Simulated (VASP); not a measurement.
Set up this calculation in VASP 6.6.1, as the native input.

```yaml
Task: single point
Functional: r2SCAN
Potentials_or_basis: VASP PAW PBE potentials, release 64 (Pt, Se)
Cutoff: 520 eV
k_mesh: 12 × 12 × 10
Occupations: gaussian, width 0.1 eV
Spin: no spin polarisation
Dipole_correction: no
Further_INCAR_settings: ALGO = Normal; EDIFF = 1e-06; NBANDS = 18
```

PtSe2:

```xyz
3
Lattice="3.6277 0.0000 0.0000 -1.8139 3.1417 0.0000 0.0000 0.0000 4.2735" Properties=species:S:1:pos:R:3 pbc="T T T"
Pt    0.0000    0.0000    0.0000
Se    1.8139    1.0472    3.0325
Se    0.0000    2.0945    1.2410
```

The input as run:

POSCAR

```
PtSe2
1.0
    3.6277167969      0.0000000000      0.0000000000
   -1.8138583985      3.1416949039      0.0000000000
    0.0000000000      0.0000000000      4.2734987503
Pt Se
1 2
Direct
    0.0000000000      0.0000000000      0.0000000000
    0.6666666667      0.3333333333      0.7095966075
    0.3333333333      0.6666666667      0.2904033925
```

INCAR.step1

```
SYSTEM = PtSe2
  PREC = Accurate
  ENCUT = 520
  ISMEAR = 0
  SIGMA = 0.1
  LREAL = .False.
  LASPH = .True.
  NELM = 100
  NBANDS = 18
  GGA = PE
  ALGO = Normal
  EDIFF = 1E-4
  LWAVE = .True.
  LCHARG = .False.
```

INCAR.step2

```
SYSTEM = PtSe2
  PREC = Accurate
  ENCUT = 520
  EDIFF = 1E-6
  ISMEAR = 0
  SIGMA = 0.1
  LREAL = .False.
  LASPH = .True.
  NELM = 100
  ALGO = Normal
  ISIF = 2
  LWAVE = .False.
  LCHARG = .False.
  METAGGA = R2SCAN
  LMIXTAU = .True.
  NBANDS = 18
  ISTART = 1
```

KPOINTS

```
regular mesh
0
Gamma
  12 12 10
  0 0 0
```

Potentials or basis: VASP PAW PBE potentials, release 64 (Pt, Se).

Command:

```console
$ cat potpaw_PBE.64/Pt/POTCAR potpaw_PBE.64/Se/POTCAR > POTCAR
$ cp INCAR.step1 INCAR
$ mpirun -np 1 vasp_std > vasp.out
$ cp INCAR.step2 INCAR
$ mpirun -np 1 vasp_std > vasp.out
```

Results of the run:

The pressure is 30.3 GPa, the largest force is 0.032 eV/Å and the band gap on the k mesh is zero (bands 11 and 12 overlap by 0.90 eV).

Caveat: the cell stands under pressure; the PAW data sets were made with another functional, which shifts forces and pressure a little; spin-orbit coupling is left out, which moves the levels of the heavy elements.

Run time: 8.9 min on 1 thread of Oxide Virtual Turin-like Processor, on a shared host, peak memory 0.25 GiB.
